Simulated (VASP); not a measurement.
# H3CCl in VASP: a series of runs, part 2 of 3

VASP 6.6.1. Earlier steps stand in the parts before.

**3. Single point, PBE+D3(BJ)**

Contents of INCAR:

```
  PREC = Accurate
  ENCUT = 520
  EDIFF = 1E-6
  ISMEAR = -1
  SIGMA = 0.05
  LREAL = Auto
  LASPH = T
  NELM = 80
  ALGO = Normal
  ISIF = 2
  LWAVE = F
  LCHARG = F
  GGA = PE
  IVDW = 12
  NBANDS = 82
```

Contents of KPOINTS:

```
regular mesh
0
Gamma
  1 1 1
```

Contents of POSCAR:

```
H3CCl
1.0
    9.8538750000      0.0000000000      0.0000000000
    0.0000000000      9.8538750000      0.0000000000
    0.0000000000      0.0000000000      9.8538750000
C Cl H
8 8 24
Direct
    0.6974819551      0.8015729852      0.6965990537
    0.0184292981      0.3860511728      0.5953292486
    0.3853103475      0.3473760323      0.6099326407
    0.9744998795      0.8576220015      0.9013509914
    0.1168169882      0.5138993543      0.9098248151
    0.5722621811      0.4714490492      0.0192513098
    0.4605903769      0.1275843260      0.0439928455
    0.3108218848      0.7147644962      0.3936623917
    0.6146110033      0.6628153899      0.6049802743
   -0.0059874922      0.2192842917      0.5406401035
    0.3437632403      0.1922796869      0.5282896323
    0.8954040923      1.0016465604      0.9880681458
   -0.0586368307      0.4374116781      0.9477895752
    0.5935532976      0.6548997222      0.0170491304
    0.5498953457      0.1315320115      0.2205934214
    0.4127817737      0.5758648248      0.3296977078
    0.6309497533      0.8878639114      0.7027387703
    0.7324529690      0.7810023975      0.7996549581
    0.7820578199      0.8437289899      0.6533267369
   -0.0743463866      0.4208598140      0.6551128363
    0.1205718562      0.3916936231      0.6379317781
    0.0316931157      0.4676941812      0.5203029265
    0.4403648311      0.4121627279      0.5386510383
    0.2894597303      0.3953470082      0.6580964341
    0.4371275260      0.3235681394      0.6960814908
    1.0767642171      0.8649795131      0.9268029075
    0.9240425721      0.7706308432      0.9246311730
    0.9556443531      0.8689170504      0.8017353579
    0.1209270465      0.6033463993      0.9788230518
    0.1953241745      0.4453983839      0.9314102320
    0.1390518958      0.5680100468      0.8129187756
    0.5799342898      0.4536692418     -0.0934556203
    0.6410473037      0.4460275780      0.0958506171
    0.4715200873      0.4609861603      0.0269741599
    0.4200783956      0.2334107141      0.0270756428
    0.5420101229      0.0878842080     -0.0169172026
    0.3829863886      0.0426938641      0.0395478936
    0.3788560338      0.7768618944      0.4632999708
    0.2777587497      0.7916175109      0.3032005176
    0.2403927389      0.6707209093      0.4565006152
```

Potentials or basis: VASP PAW PBE potentials, release 64 (C, Cl, H).

The run is started by

```sh
cat potpaw_PBE.64/C/POTCAR potpaw_PBE.64/Cl/POTCAR potpaw_PBE.64/H/POTCAR > POTCAR
mpirun -np 1 vasp_gam > vasp.out
```

It took 89 s on 1 thread of Intel Xeon 6975P-C (Granite Rapids), shared host; peak memory 0.88 GiB.

It converged, with:

| Item | Value |
| --- | --- |
| Free energy | -177.4172 eV |
| Pressure | 0.1 GPa |
| Largest force | 4.812 eV/Å |
| Band gap on the k mesh | 4.21 eV |
| Dispersion energy per atom | -0.034 eV |

Forces in eV/Å, atoms in the order of the input:
```
C   -1.736 -0.650  1.187
C   -0.689  1.509  0.358
C   -2.689  0.920 -0.973
C   -0.432  2.652  2.157
C   -1.853  2.376  0.557
C    1.820  2.654 -3.577
C   -0.234 -0.497  1.747
C    2.813  3.103 -2.214
Cl   0.910  0.976  0.778
Cl  -0.342 -0.208 -0.532
Cl  -0.001 -0.018 -0.041
Cl   0.074 -0.565 -0.280
Cl   2.045  0.825 -0.880
Cl  -0.062  0.560  0.111
Cl  -1.157 -0.065 -1.691
Cl  -0.367  0.448 -0.098
H   -0.980  0.219  0.032
H   -0.620 -0.901  0.154
H    2.329  0.381 -2.203
H    1.460 -0.566 -0.044
H   -0.464 -0.216  1.074
H   -0.477 -0.581 -1.029
H   -0.199  0.126  0.206
H    1.163 -0.351 -1.285
H    2.202 -0.749  2.280
H    1.834 -0.290  0.378
H   -1.198 -2.677  1.538
H   -0.197  0.912 -3.728
H    0.014 -0.784  0.220
H    0.827 -1.380  0.457
H   -1.003 -0.990 -0.197
H    1.239 -0.797  1.041
H    0.867 -1.521  0.764
H   -3.819 -0.796  1.628
H    0.502 -1.237 -0.026
H    0.559  0.574 -0.706
H    0.366  1.152  0.615
H   -0.463 -0.583 -0.820
H    0.345 -2.086  2.034
H   -2.390 -0.876  1.008
```

Stress tensor (GPa, compression positive):
```
 0.71 -0.11 -0.25
-0.11 -0.79 -0.70
-0.25 -0.70  0.45
```

Levels at points of the mesh, in eV from the valence-band top:
| k point | band 52 | band 53 | band 54 | band 55 | band 56 | band 57 | band 58 | band 59 | band 60 | band 61 |
| --- | --- | --- | --- | --- | --- | --- | --- | --- | --- | --- |
| (0.00, 0.00, 0.00) | -0.56 | -0.37 | -0.31 | -0.29 | 0.00 | 4.21 | 4.60 | 4.95 | 5.12 | 5.34 |

Caveat: the k points lie up to 0.64 Å⁻¹ apart; the atoms stand as in a frame of molecular dynamics.

**4. Single point, PBE+D3(BJ)**

Contents of INCAR:

```
SYSTEM = H3CCl
PREC     = Accurate       ! precision mode
ENCUT    = 520            ! plane-wave cutoff, eV
EDIFF    = 1E-6           ! SCF threshold, eV
ISMEAR   = -1             ! smearing method
SIGMA    = 0.05           ! smearing width, eV
LREAL    = Auto         
LASPH    = .True.         ! aspherical terms in the spheres
NELM     = 100            ! most SCF steps
ALGO     = Normal         ! electronic algorithm
ISIF     = 2              ! what is computed and relaxed
LWAVE    = .False.        ! write WAVECAR
LCHARG   = .False.        ! write CHGCAR
GGA      = PE             ! functional
IVDW     = 12             ! dispersion correction
NBANDS   = 82             ! bands
```

Contents of KPOINTS:

```
Automatic mesh
0
Gamma
  1 1 1
  0 0 0
```

Contents of POSCAR:

```
H3CCl
1.0
    9.8538750000      0.0000000000      0.0000000000
    0.0000000000      9.8538750000      0.0000000000
    0.0000000000      0.0000000000      9.8538750000
C Cl H
8 8 24
Direct
    0.6921033604      0.8058555644      0.6928949271
    0.0123809161      0.3776889802      0.6041785592
    0.3788864787      0.3441285789      0.6002511702
    0.9796146186      0.8505080489      0.8979208687
    0.1115500247      0.5102053761      0.9101394122
    0.5688117619      0.4697542845      0.0152224379
    0.4554553412      0.1203993353      0.0516446576
    0.3203003894      0.7221828976      0.3847724880
    0.6177569738      0.6556303992      0.6094556710
   -0.0086260481      0.2105973538      0.5430858419
    0.3453463739      0.1852570689      0.5302989941
    0.8925118291      1.0020829369      0.9813601248
   -0.0539584681      0.4448909693      0.9415179308
    0.5963948193      0.6553462470      0.0101381436
    0.5575268613      0.1202471109      0.2216589920
    0.4131166673      0.5850388806      0.3274549352
    0.6018546003      0.8818865675      0.6998262105
    0.7465895396      0.7462242011      0.7692811204
    0.7762428486      0.8320178610      0.6334969745
   -0.0550240388      0.4187997108      0.6733290203
    0.1023759688      0.3575750656      0.6535195545
    0.0177392143      0.4243609747      0.4981390570
    0.4245943855      0.4137661580      0.5234083038
    0.3030888864      0.4091588335      0.6530933262
    0.4473773008      0.3275665665      0.6726896779
    1.0965635347      0.8463371009      0.9014118811
    0.9345764991      0.7586863036      0.9255242227
    0.9466428182      0.8938615519      0.8027501871
    0.1206834875      0.5892301252      0.9964607832
    0.1762453857      0.4314850757      0.9326077305
    0.1136507212      0.5404878791      0.8033387880
    0.6043612285      0.4321142698     -0.0881582119
    0.6367647245      0.4106404841      0.0850325380
    0.4758026665      0.4571501059      0.0482246832
    0.4081440043      0.2184622801      0.0191701234
    0.5518336695      0.1371034238     -0.0127868478
    0.4041049841      0.0318554883      0.0034910124
    0.4145272799      0.7632428867      0.4299729802
    0.2886580152      0.7919625528      0.2990397179
    0.2464208243      0.6993593891      0.4647613249
```

The run is started by

```sh
cat potpaw_PBE.64/C/POTCAR potpaw_PBE.64/Cl/POTCAR potpaw_PBE.64/H/POTCAR > POTCAR
mpirun -np 1 vasp_gam > vasp.out
```

Run time: 99 s. Hardware: 1 thread of Intel Xeon 6975P-C (Granite Rapids), shared host; peak memory 0.89 GiB.

The run converged. Its results:

| Item | Value |
| --- | --- |
| Free energy | -176.2892 eV |
| Pressure | 0.1 GPa |
| Largest force | 6.581 eV/Å |
| Band gap on the k mesh | 4.11 eV |
| Dispersion energy per atom | -0.034 eV |

Forces in eV/Å, atoms in the order of the input:
```
C   -1.903 -1.384 -0.067
C    0.413 -0.419 -4.099
C   -1.335  2.407 -2.279
C    1.374  3.125 -0.548
C   -1.786  2.337  1.441
C    6.190  0.453 -2.188
C    3.360  1.392 -1.715
C    1.340  1.945  0.090
Cl  -0.071  0.284 -0.315
Cl  -1.362 -1.542  0.078
Cl  -0.653 -0.271 -0.162
Cl   0.939 -1.155  0.456
Cl  -0.669 -0.287  0.002
Cl   0.085 -1.105  0.302
Cl  -1.984 -0.206 -1.720
Cl  -0.089 -2.234 -1.294
H    2.022 -1.132  0.630
H   -0.942  1.028  1.355
H    0.823  1.230 -1.641
H   -2.143  0.486  1.043
H    2.434  0.738  0.903
H    0.303  0.615  1.895
H   -0.250 -0.609  0.237
H   -0.619 -0.924 -0.574
H    3.165 -0.660  2.947
H   -1.656  0.483  0.457
H   -0.987 -1.371  0.668
H    0.362 -1.011 -0.986
H    0.352 -0.630 -1.824
H    1.835 -1.853  0.272
H    0.343  0.480  0.305
H   -1.178  0.399  0.891
H   -0.128  1.071 -0.013
H   -4.941 -0.757  1.000
H   -0.434 -0.521  1.441
H   -1.080 -0.765  0.499
H    0.167  0.051  1.423
H   -1.058  1.301  0.586
H   -0.074 -0.883  0.909
H   -0.163 -0.105 -0.404
```

Stress tensor (GPa, compression positive):
```
 0.87  0.88 -0.24
 0.88 -0.10  0.29
-0.24  0.29 -0.33
```

Levels at points of the mesh, in eV from the valence-band top:
```
           k point  band 54  band 55  band 56  band 57  band 58  band 59
(0.00, 0.00, 0.00)    -0.25    -0.19     0.00     4.11     4.57     4.92
```

Caveat: the k points lie up to 0.64 Å⁻¹ apart; the atoms stand as in a frame of molecular dynamics.

(Part 2 of 3 ends here.)
